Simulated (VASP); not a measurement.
# IrO2 (P4_2/mnm) in VASP: single point with PBE

Aim: the single point of IrO2 with PBE.

Everything below comes from runs of VASP 6.6.1. Logs are shortened: lines on timing, memory, paths and dates and some standing lists are left out, and cuts for length are marked.

## 1. The cell of the first run

Symmetry: P4_2/mnm, No. 136, tetragonal system. Conventional cell: a = 4.561 Å, b = 4.561 Å, c = 3.189 Å, α = 90.00°, β = 90.00°, γ = 90.00°. Within 2.6 Å of Ir (site symmetry mmm) lie 6 O at 1.99 to 2.02 Å. O (site symmetry m2m) has 3 Ir at 1.99 to 2.02 Å and 1 O at 2.48 Å within 2.6 Å.

## 2. Single point, PBE

Input file INCAR:

```
PREC = Accurate ; ENCUT = 700
EDIFF = 1E-6 ; ISMEAR = -1
SIGMA = 0.5 ; LREAL = F
LASPH = T ; NELM = 120
ALGO = Normal ; ISIF = 2
LWAVE = F ; LCHARG = F
GGA = PE ; NBANDS = 38
GGA_COMPAT = F
```

Input file KPOINTS:

```
Automatic mesh
0
Gamma
  9 9 12
```

Input file POSCAR:

```
IrO2
1.0
    4.5612760961      0.0000000000      0.0000000000
    0.0000000000      4.5612760961      0.0000000000
    0.0000000000      0.0000000000      3.1890623694
Ir O
2 4
Direct
    0.5000000000      0.5000000000      0.5000000000
    0.0000000000      0.0000000000      0.0000000000
    0.6918571909      0.6918571909      0.0000000000
    0.8081428091      0.1918571909      0.5000000000
    0.3081428091      0.3081428091      0.0000000000
    0.1918571909      0.8081428091      0.5000000000
```

Potentials or basis: VASP PAW PBE potentials, release 64 (Ir_sv_GW, O).

Started as:

```bash
cat potpaw_PBE.64/Ir_sv_GW/POTCAR potpaw_PBE.64/O/POTCAR > POTCAR
mpirun -np 1 vasp_std > vasp.out
```

OUTCAR:

```text
PREC = Accurate
   ENCUT = 700
   EDIFF = 1E-6
   ISMEAR = -1
   LREAL = F
   LASPH = T
   NELM = 120
   ISIF = 2
   GGA = PE

 ion  position               nearest neighbor table
   1  0.500  0.500  0.500-   4 1.99   6 1.99   5 2.02   3 2.02   3 2.02   5 2.02
   2  0.000  0.000  0.000-   3 1.99   5 1.99   4 2.02   6 2.02   4 2.02   6 2.02
   3  0.692  0.692  0.000-   2 1.99   1 2.02   1 2.02
   4  0.808  0.192  0.500-   1 1.99   2 2.02   2 2.02
   5  0.308  0.308  0.000-   2 1.99   1 2.02   1 2.02
   6  0.192  0.808  0.500-   1 1.99   2 2.02   2 2.02

  LATTYP: Found a simple tetragonal cell.
 ALAT       =     4.5612760961
 C/A-ratio  =     0.6991601259

  Lattice vectors:

 A1 = (   4.5612760961,   0.0000000000,   0.0000000000)
 A2 = (   0.0000000000,   4.5612760961,   0.0000000000)
 A3 = (   0.0000000000,   0.0000000000,   3.1890623694)

Analysis of symmetry for initial positions (statically):
=====================================================================
 Subroutine PRICEL returns:
 Original cell was already a primitive cell.

 Routine SETGRP: Setting up the symmetry group for a
 simple tetragonal supercell.

 Subroutine GETGRP returns: Found 16 space group operations
 (whereof  8 operations were pure point group operations)
 out of a pool of 16 trial point group operations.

The static configuration has the point symmetry D_2h.
 The point group associated with its full space group is D_4h.

Analysis of symmetry for dynamics (positions and initial velocities):
=====================================================================
 Subroutine PRICEL returns:
 Original cell was already a primitive cell.

 Routine SETGRP: Setting up the symmetry group for a
 simple tetragonal supercell.

 Subroutine GETGRP returns: Found 16 space group operations
 (whereof  8 operations were pure point group operations)
 out of a pool of 16 trial point group operations.

The dynamic configuration has the point symmetry D_2h.
 The point group associated with its full space group is D_4h.

 Subroutine INISYM returns: Found 16 space group operations
 (whereof  8 operations are pure point group operations),
 and found     1 'primitive' translations

----------------------------------------------------------------------------------------

                                     Primitive cell

  volume of cell :      66.3492

  direct lattice vectors                    reciprocal lattice vectors
     4.561276096  0.000000000  0.000000000     0.219236893  0.000000000  0.000000000
     0.000000000  4.561276096  0.000000000     0.000000000  0.219236893  0.000000000
     0.000000000  0.000000000  3.189062369     0.000000000  0.000000000  0.313571791

  length of vectors
     4.561276096  4.561276096  3.189062369     0.219236893  0.219236893  0.313571791

  position of ions in fractional coordinates (direct lattice)
     0.500000000  0.500000000  0.500000000
     0.000000000  0.000000000  0.000000000
     0.691857191  0.691857191  0.000000000
     0.808142809  0.191857191  0.500000000
     0.308142809  0.308142809  0.000000000
     0.191857191  0.808142809  0.500000000

  ion indices of the primitive-cell ions
   primitive index   ion index
                 1           1
                 2           2
                 3           3
                 4           4
                 5           5
                 6           6

----------------------------------------------------------------------------------------

 KPOINTS: Automatic mesh

Automatic generation of k-mesh.
 Grid dimensions read from file:
 generate k-points for:    9    9   12

 Generating k-lattice:

  Cartesian coordinates                     Fractional coordinates (reciprocal lattice)
     0.024359655  0.000000000  0.000000000     0.111111111  0.000000000  0.000000000
     0.000000000  0.024359655  0.000000000     0.000000000  0.111111111  0.000000000
     0.000000000  0.000000000  0.026130983     0.000000000  0.000000000  0.083333333

  Length of vectors
     0.024359655  0.024359655  0.026130983

  Shift w.r.t. Gamma in fractional coordinates (k-lattice)
     0.000000000  0.000000000  0.000000000

 Subroutine IBZKPT returns following result:
 ===========================================

 Found    105 irreducible k-points:

 Following reciprocal coordinates:
            Coordinates               Weight
  0.000000  0.000000  0.000000      1.000000
  0.111111  0.000000  0.000000      4.000000
  0.222222  0.000000  0.000000      4.000000
  0.333333  0.000000  0.000000      4.000000
  0.444444  0.000000  0.000000      4.000000
  0.111111  0.111111  0.000000      4.000000
[... 16 lines left out ...]
  0.333333  0.111111  0.083333     16.000000
  0.444444  0.111111  0.083333     16.000000
 [... further k-points ...]
   k-points           NKPTS =    105   k-points in BZ     NKDIM =    105   number of bands    NBANDS=     38
   number of dos      NEDOS =    301   number of ions     NIONS =      6
   total plane-waves  NPLWV =  44800
   dimension x,y,z NGX =    40 NGY =   40 NGZ =   28
   dimension x,y,z NGXF=    80 NGYF=   80 NGZF=   56
   ions per type =               2   4
   NGX,Y,Z   is equivalent  to a cutoff of  14.58, 14.58, 14.60 a.u.
   NGXF,Y,Z  is equivalent  to a cutoff of  29.16, 29.16, 29.19 a.u.
 SYSTEM =  unknown system
   PREC   = accura    normal or accurate (medium, high low for compatibility)
   ISTART =      0    job   : 0-new  1-cont  2-samecut
   ICHARG =      2    charge: 1-file 2-atom 10-const
   ISPIN  =      1    spin polarized calculation?
   LNONCOLLINEAR =      F non collinear calculations
   LSORBIT =      F    spin-orbit coupling
   LASPH  =      T    aspherical Exc in radial PAW
   ENCUT  =  700.0 eV  51.45 Ry    7.17 a.u.   9.84  9.84  6.88*2*pi/ulx,y,z
   NELM   =    120;   NELMIN=  2; NELMDL= -5     # of ELM steps
   EDIFF  = 0.1E-05   stopping-criterion for ELM
   LREAL  =      F    real-space projection
   EDIFFG = 0.1E-04   stopping-criterion for IOM
   NSW    =      0    number of steps for IOM
   IBRION =     -1    ionic relax: 0-MD 1-quasi-New 2-CG
   NFREE  =      0    steps in history (QN), initial steepest desc. (CG)
   ISIF   =      2    stress and relaxation
   ISYM   =      2    0-nonsym 1-usesym 2-fastsym
   POTIM  = 0.5000    time-step for ionic-motion
   TEBEG  =    0.0;   TEEND  =   0.0 temperature during run
   PSTRESS=    0.0 pullay stress
   NELECT =      58.0000    total number of electrons
   NUPDOWN=      -1.0000    fix difference up-down
   EMIN   =  10.00;   EMAX   =-10.00  energy-range for DOS
   EFERMI =   0.00;   METHOD = LEGACY
   ISMEAR =    -1;   SIGMA  =   0.50  broadening in eV -4-tet -1-fermi 0-gaus
   EFERMI_NEDOS =   21; number of points for ismear=-14 and -15
   IALGO  =     38    algorithm
   IMIX   =      4    mixing-type and parameters
     AMIX     =   0.40;   BMIX     =  1.00
     AMIX_MAG =   1.60;   BMIX_MAG =  1.00
  volume/ion in A,a.u.               =      11.06        74.62
  Fermi-wavevector in a.u.,A,eV,Ry     =   1.565329  2.958043 33.337734  2.450254
  Thomas-Fermi vector in A             =   2.667821
   LORBIT       =      0    0 simple, 1 ext, 2 COOP (PROOUT), +10 PAW based schemes
   GGA     = PE    functional components
   LHFCALC =     F    Hartree Fock is set to
   AEXX    =    0.0000 exact exchange contribution
   IVDW    =     0    specifies the selected vdW correction
   LEPSILON=     F    determine dielectric tensor
   LRPA    =     F    only Hartree local field effects (RPA)
 non-spin polarized calculation
  energy-cutoff  :      700.00
  volume of cell :       66.35
 maximum number of plane-waves:      2824
 NGX is ok and might be reduce to    40

 number of electron      58.0000003 magnetization

 Free energy of the ion-electron system (eV)
  ---------------------------------------------------
  ext. energy  EPLUGINS =         0.00000000
  ---------------------------------------------------
  free energy    TOTEN  =       -44.74575009 eV

  energy without entropy =      -42.59452028  energy(sigma->0) =      -43.67013519

 E-fermi :   6.8825     XC(G=0): -12.0376

 val. band max:        6.8792505062   @ k =   0.4444   0.2222   0.5000
 cond. band min:       6.8879173007   @ k =   0.4444   0.3333   0.5000
 fundamental gap:      0.0086667945
 Fermi energy:         6.8824645733

 k-point     1 :       0.0000    0.0000    0.0000
  band No.  band energies     occupation
      1     -86.6696      2.00000
      2     -86.6682      2.00000
      3     -43.5338      2.00000
      4     -43.5338      2.00000
      5     -43.4806      2.00000
      6     -43.4679      2.00000
[... 30 lines left out ...]
     37      15.2125      0.00000
     38      18.2457      0.00000

 k-point     2 :       0.1111    0.0000    0.0000
  band No.  band energies     occupation
      1     -86.6696      2.00000
      2     -86.6683      2.00000
      3     -43.5336      2.00000
      4     -43.5336      2.00000
      5     -43.4802      2.00000
      6     -43.4683      2.00000
[... 30 lines left out ...]
     37      15.2667      0.00000
     38      18.1605      0.00000

 k-point     3 :       0.2222    0.0000    0.0000
  band No.  band energies     occupation
      1     -86.6695      2.00000
      2     -86.6685      2.00000
      3     -43.5333      2.00000
      4     -43.5332      2.00000
      5     -43.4791      2.00000
      6     -43.4694      2.00000
[... 30 lines left out ...]
     37      15.4498      0.00000
     38      17.9077      0.00000

 k-point     4 :       0.3333    0.0000    0.0000
  band No.  band energies     occupation
      1     -86.6694      2.00000
      2     -86.6687      2.00000
      3     -43.5328      2.00000
      4     -43.5328      2.00000
      5     -43.4774      2.00000
      6     -43.4711      2.00000
[... 30 lines left out ...]
     37      15.7955      0.00000
     38      17.4767      0.00000
[... 703 lines left out ...]
      4     -43.5325      2.00000
      5     -43.4849      2.00000
      6     -43.4762      2.00000
[... 30 lines left out ...]
     37      15.7108      0.00000
     38      17.8157      0.00000

 k-point    23 :       0.3333    0.1111    0.0833
  band No.  band energies     occupation
      1     -86.6691      2.00000
      2     -86.6685      2.00000
      3     -43.5331      2.00000
      4     -43.5323      2.00000
      5     -43.4833      2.00000
      6     -43.4776      2.00000
[... 30 lines left out ...]
     37      16.0036      0.00000
     38      17.4543      0.00000

 k-point    24 :       0.4444    0.1111    0.0833
  band No.  band energies     occupation
      1     -86.6689      2.00000
      2     -86.6687      2.00000
      3     -43.5327      2.00000
      4     -43.5324      2.00000
      5     -43.4814      2.00000
      6     -43.4795      2.00000
[... 30 lines left out ...]
     37      16.4507      0.00000
     38      16.9722      0.00000

 [... further k-points ...]

------------------------ aborting loop because EDIFF is reached ----------------------------------------

  FORCE on cell =-STRESS in cart. coord.  units (eV):
  Direction    XX          YY          ZZ          XY          YZ          ZX
  --------------------------------------------------------------------------------------
  -------------------------------------------------------------------------------------
  Total       -0.1424199     -0.1424199     -0.1204712      0.0000000      0.0000000      0.0000000
  in kB       -3.4391054     -3.4391054     -2.9090969      0.0000000      0.0000000      0.0000000
  external PRESSURE =      -3.2624359 kB  Pullay stress =       0.0000000 kB

 VOLUME and BASIS-vectors are now :
 -----------------------------------------------------------------------------
  energy-cutoff  :      700.00
  volume of cell :       66.35
      direct lattice vectors                 reciprocal lattice vectors
     4.561276096  0.000000000  0.000000000     0.219236893  0.000000000  0.000000000
     0.000000000  4.561276096  0.000000000     0.000000000  0.219236893  0.000000000
     0.000000000  0.000000000  3.189062369     0.000000000  0.000000000  0.313571791

 POSITION                                       TOTAL-FORCE (eV/Angst)
 -----------------------------------------------------------------------------------
      2.28064      2.28064      1.59453         0.000000     -0.000000      0.000000
      0.00000      0.00000      0.00000         0.000000     -0.000000      0.000000
      3.15575      3.15575      0.00000         0.006215      0.006215      0.000000
      3.68616      0.87511      1.59453        -0.006215      0.006215      0.000000
      1.40552      1.40552      0.00000        -0.006215     -0.006215      0.000000
      0.87511      3.68616      1.59453         0.006215     -0.006215      0.000000
 -----------------------------------------------------------------------------------
    total drift:                                0.000000     -0.000000     -0.000000

  FREE ENERGIE OF THE ION-ELECTRON SYSTEM (eV)
  ---------------------------------------------------
  free  energy   TOTEN  =       -44.7457500924 eV

  energy  without entropy=      -42.5945202804  energy(sigma->0) =      -43.67013519
```

It took 3.1 min on 1 thread of Intel Xeon Platinum 8559C (Emerald Rapids), shared host; peak memory 0.44 GiB.

Results:

```yaml
Free_energy: -44.7458 eV
Pressure: -0.3 GPa
Largest_force: 0.009 eV/Å
Band_gap_on_the_k_mesh: zero (bands 29 and 30 overlap by 0.92 eV)
```

Forces on the atoms (eV/Å):
```
Ir   0.000  0.000  0.000
Ir   0.000  0.000  0.000
O    0.006  0.006  0.000
O   -0.006  0.006  0.000
O   -0.006 -0.006  0.000
O    0.006 -0.006  0.000
```

Levels at points of the mesh, in eV from the Fermi level:
| k point | band 26 | band 27 | band 28 | band 29 | band 30 | band 31 | band 32 | band 33 |
| --- | --- | --- | --- | --- | --- | --- | --- | --- |
| (0.00, 0.00, 0.00) | -2.42 | -2.37 | -2.26 | -2.24 | 0.54 | 1.08 | 3.88 | 3.88 |
| (0.00, 0.00, 0.50) | -1.93 | -0.78 | -0.78 | 0.13 | 0.13 | 2.08 | 2.08 | 2.51 |

Caveat: so wide a smearing shifts energies and pressures; spin-orbit coupling is left out, which moves the levels of the heavy elements.
